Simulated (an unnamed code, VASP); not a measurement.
Mg3Sn2N2 in VASP and in the unnamed code

INCAR

```
SYSTEM = Mg3Sn2N2
  PREC = Accurate
  ENCUT = 600
  EDIFF = 1E-6
  ISMEAR = 0
  SIGMA = 0.2
  LREAL = .False.
  LASPH = .True.
  NELM = 100
  ALGO = Normal
  ISIF = 3
  LWAVE = .False.
  LCHARG = .False.
  GGA = PE
  IBRION = 2
  NSW = 36
  EDIFFG = -0.08
```

KPOINTS

```
regular mesh
0
Gamma
  4 4 2
  0 0 0
```

Contents of POSCAR:

```
Mg3Sn2N2
1.0
    4.3435953700      0.0000000000      0.0000000000
   -2.1717976800      3.7616639300      0.0000000000
    0.0000000000      0.0000000000      7.5881615900
Mg Sn N
3 2 2
Direct
    0.0000000000      0.0000000000      0.3500906000
    0.0000000000      0.0000000000      0.6499094000
    0.0000000000      0.0000000000      0.0000000000
    0.3333333300      0.6666666700      0.0000000000
    0.6666666700      0.3333333300      0.0000000000
    0.3333333300      0.6666666700      0.5000000000
    0.6666666700      0.3333333300      0.5000000000
```

Input for the unnamed code:

```yaml
crystal:
  lattice:
    - [4.34359537, 0.0, 0.0]
    - [-2.17179768, 3.76166393, 0.0]
    - [0.0, 0.0, 7.58816159]
  atoms:
    - { symbol: Mg, position: [0.0, 0.0, 0.3500906] }
    - { symbol: Mg, position: [0.0, 0.0, 0.6499094] }
    - { symbol: Mg, position: [0.0, 0.0, 0.0] }
    - { symbol: Sn, position: [0.33333333, 0.66666667, 0.0] }
    - { symbol: Sn, position: [0.66666667, 0.33333333, 0.0] }
    - { symbol: "N", position: [0.33333333, 0.66666667, 0.5] }
    - { symbol: "N", position: [0.66666667, 0.33333333, 0.5] }
basis:
  ecutwfc: 420
kpoints:
  mp_grid: { grid: [4, 4, 2] }
hamiltonian:
  xc: pbe
scf:
  occupations: { method: gaussian, width: 0.2 }
  lower_state_search: "off"
output:
  forces: true
  stress: true
  eigenvalues: true
relax:
  adjacent_minimum: "off"
  f_tol: 0.08
  max_steps: 16
  cell: { stress_tol: 0.8 }
```

Alike in both runs: task relaxation of cell and atoms; functional PBE; k mesh 4 × 4 × 2; occupations gaussian, width 0.2 eV; no spin polarisation.

```csv
,VASP,unnamed code
version,VASP 6.6.1,unnamed code
potentials or method,"VASP PAW PBE potentials, release 64 (Mg, Sn_d, N), cutoff 600 eV","scalar-relativistic, plane waves, PAW"
valence electrons in the cell,44,68
```

The unnamed code gave:

```
gap on the k mesh at the Fermi level, each at its own relaxed structure (eV) : none
relaxed volume (Å³/atom)                                                     : 23.89
relaxed length of the cell vector where the two differ most in proportion (Å)              : 8.593
```

Task: Which values does VASP return?

Result: gap on the k mesh at the Fermi level, each at its own relaxed structure (eV): none; relaxed volume (Å³/atom): 24.11; relaxed length of the cell vector where the two differ most in proportion (Å): 8.625.

A gap of «none» marks a metal or a gap that the smearing closes. VASP's potentials hold 44 valence electrons a cell and the unnamed code's 68, so a difference there can come from the potentials and not from the codes.

The k mesh is coarse, so the values compare programs but aren't converged. Noted on VASP's run: the volume moved by over 15 %.

Run times:

|  | VASP | unnamed code |
| --- | --- | --- |
| wall time | not given | 36 s |
| run on | 1 core | 1 thread |
| processor | Intel Xeon 6975P-C (Granite Rapids) | Intel Xeon at 2.7 GHz |
| launch command | `mpirun -np 1 vasp_std > vasp.out` | `dft run input.yaml --threads 1 --pin off --max-ram 2560MiB --backend cpu --events-out ev --progress --plain --runs-dir out` |

Each run was timed once on a host shared with other jobs, which can slow it. The unnamed code's time covers its whole relaxation, of 7 steps. The unnamed code was a development build.
